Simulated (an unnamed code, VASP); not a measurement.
# One calculation of W, two programs

```
CELL_PARAMETERS angstrom
-1.58500 1.58500 1.58500
1.58500 -1.58500 1.58500
1.58500 1.58500 -1.58500
ATOMIC_POSITIONS crystal
W 0.00000 0.00000 0.00000
```

Alike in both runs: task relaxation of cell and atoms; functional PBEsol; k mesh 24 × 24 × 24; occupations gaussian, width 0.1 eV; no spin polarisation.

|  | VASP | unnamed code |
| --- | --- | --- |
| version | VASP 6.6.1 | unnamed code |
| potentials or method | VASP PAW PBE potentials, release 64 (W_sv) | scalar-relativistic, plane waves, PAW |
| plane-wave cutoff (eV) | 600 | 420 |
| valence electrons in the cell | 14 | 14 |

```tsv
	VASP	unnamed code	unnamed code less VASP
gap on the k mesh at the Fermi level, each at its own relaxed structure (eV)	none	none	-
relaxed volume (Å³/atom)	15.72	15.69	-0.033
relaxed length of the cell vector where the two differ most in proportion (Å)	2.733	2.732	-0.0019
```

VASP's potentials were made for PBE, not for PBEsol. A gap of «none» marks a metal or a gap that the smearing closes.

Spin-orbit coupling is off throughout.

Time and hardware:

|  | VASP | unnamed code |
| --- | --- | --- |
| wall time | not given | 2.8 s |
| run on | 1 core | 8 threads |
| processor | Intel Xeon 6975P-C (Granite Rapids) | Intel Xeon Platinum 8488C (Sapphire Rapids) |
| launch command | `mpirun -np 1 vasp_std > vasp.out` | `dft run input.yaml --threads 8 --pin off --max-ram 24576MiB --backend cpu --events-out ev --progress --plain --runs-dir out` |

Each time is that of a single run on a shared host, so it is rough. The unnamed code's time covers its whole relaxation, of 5 steps. The unnamed code was a development build. These times show the scale of the cost.
